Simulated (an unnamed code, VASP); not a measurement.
## SiGeO4: VASP beside the unnamed code

```
CELL_PARAMETERS angstrom
4.35636 0.00000 0.00000
0.00000 4.35636 0.00000
0.00000 0.00000 11.20197
ATOMIC_POSITIONS crystal
Ge 0.00000 0.00000 0.00200
Ge 0.50000 0.50000 0.13149
Ge 0.00000 0.00000 0.26542
Ge 0.50000 0.50000 0.39491
O 0.68881 0.68881 0.99786
O 0.31119 0.31119 0.99786
O 0.80595 0.19405 0.13312
O 0.19405 0.80595 0.13312
O 0.69405 0.69405 0.26379
O 0.30595 0.30595 0.26379
O 0.81119 0.18881 0.39905
O 0.18881 0.81119 0.39905
O 0.69605 0.69605 0.52364
O 0.30395 0.30395 0.52364
O 0.80988 0.19012 0.63870
O 0.19012 0.80988 0.63870
O 0.69012 0.69012 0.75821
O 0.30988 0.30988 0.75821
O 0.80395 0.19605 0.87327
O 0.19605 0.80395 0.87327
Si 0.00000 0.00000 0.51994
Si 0.50000 0.50000 0.63998
Si 0.00000 0.00000 0.75693
Si 0.50000 0.50000 0.87697
```

Alike in both runs: functional PBE; k mesh 6 × 6 × 4; occupations gaussian, width 0.03 eV; no spin polarisation.

The unnamed code relaxed the structure, and its values are those at the end. VASP's run is a single point on that final structure, the one shown.

|  | VASP | unnamed code |
| --- | --- | --- |
| version | VASP 6.6.1 | unnamed code |
| potentials or method | VASP PAW PBE potentials, release 64 (Ge_d, O, Si), cutoff 520 eV | scalar-relativistic, plane waves, PAW |
| valence electrons in the cell | 168 | 168 |

```tsv
	VASP	unnamed code	unnamed code less VASP
gap on the k mesh at the Fermi level (eV)	2.29	2.30	+0.005
least direct gap on the mesh (eV)	2.29	2.30	+0.005
rms of the force components (eV/Å)	0.012	0.002	-0.0095
```

The functional is the same, so the differences come from potentials, cutoffs and numerics.

Cost of the runs:

- unnamed code: 178 s of wall time on 4 threads of an Intel Xeon at 2.5 GHz (Skylake/Cascade Lake), started by `dft run input.yaml --threads 4 --pin off --max-ram 12288MiB --backend cpu --events-out ev --progress --plain --runs-dir out`.

Each run was timed once on a host shared with other jobs, which can slow it. The unnamed code's time covers its whole relaxation, of 5 steps. The unnamed code was a development build. These times show the scale of the cost.
